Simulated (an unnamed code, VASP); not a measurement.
## B3N2 in VASP and in the unnamed code

Contents of INCAR:

```
PREC = Accurate ; ENCUT = 600
EDIFF = 1E-6 ; ISMEAR = 0
SIGMA = 0.1 ; LREAL = False
LASPH = True ; NELM = 60
ALGO = Normal ; ISIF = 3
LWAVE = False ; LCHARG = False
GGA = PE ; IBRION = 2
NSW = 100 ; EDIFFG = -0.01
```

Contents of KPOINTS:

```
regular mesh
0
Gamma
  18 18 4
```

The input POSCAR:

```
B3N2
1.0
    2.4741201672      0.0000000000      0.0000000000
   -1.2370600836      2.1426509168      0.0000000000
    0.0000000000      0.0000000000     11.4814942171
B N
3 2
Direct
    0.0000000000      0.0000000000      0.0000000000
    0.3333333333      0.6666666667      0.6693604022
    0.6666666667      0.3333333333      0.3306395978
    0.3333333333      0.6666666667      0.3307483797
    0.6666666667      0.3333333333      0.6692516203
```

Input for the unnamed code:

```yaml
crystal:
  lattice:
    - [2.4741201672, 0.0, 0.0]
    - [-1.2370600836, 2.1426509168, 0.0]
    - [0.0, 0.0, 11.4814942171]
  atoms:
    - { symbol: B, position: [0.0, 0.0, 0.0] }
    - { symbol: B, position: [0.3333333333, 0.6666666667, 0.6693604022] }
    - { symbol: B, position: [0.6666666667, 0.3333333333, 0.3306395978] }
    - { symbol: "N", position: [0.3333333333, 0.6666666667, 0.3307483797] }
    - { symbol: "N", position: [0.6666666667, 0.3333333333, 0.6692516203] }
basis:
  ecutwfc: 420
kpoints:
  mp_grid: { grid: [18, 18, 4] }
hamiltonian:
  xc: pbe
scf:
  occupations: { method: gaussian, width: 0.1 }
output:
  forces: true
  stress: true
  eigenvalues: true
relax:
  adjacent_minimum: "off"
  f_tol: 0.01
  max_steps: 80
  cell: { stress_tol: 0.05 }
```

Alike in both runs: task relaxation of cell and atoms; functional PBE; k mesh 18 × 18 × 4; occupations gaussian, width 0.1 eV; no spin polarisation.

|  | VASP | unnamed code |
| --- | --- | --- |
| version | VASP 6.6.1 | unnamed code |
| potentials or method | VASP PAW PBE potentials, release 64 (B, N) | scalar-relativistic, plane waves, PAW |
| plane-wave cutoff (eV) | 600 | 420 |
| valence electrons in the cell | 19 | 19 |

|  | VASP | unnamed code | unnamed code less VASP |
| --- | --- | --- | --- |
| gap on the k mesh at the Fermi level, each at its own relaxed structure (eV) | none | none | - |
| relaxed volume (Å³/atom) | 12.75 | 13.23 | +0.480 |
| relaxed length of the cell vector where the two differ most in proportion (Å) | 12.040 | 12.492 | +0.4520 |

A gap of «none» marks a metal or a gap that the smearing closes.

How long it took:

|  | VASP | unnamed code |
| --- | --- | --- |
| wall time | not given | 124 s |
| run on | 1 core | 1 thread |
| processor | Intel Xeon 6975P-C (Granite Rapids) | Arm Neoverse V1 |
| launch command | `mpirun -np 1 vasp_std > vasp.out` | `dft run input.yaml --threads 1 --pin off --max-ram 2560MiB --backend cpu --events-out ev --progress --plain --runs-dir out` |

Each time is that of a single run on a host shared with other jobs, which can slow it. The unnamed code's time covers its whole relaxation, of 15 steps. The unnamed code was a development build. These times show the scale of the cost.
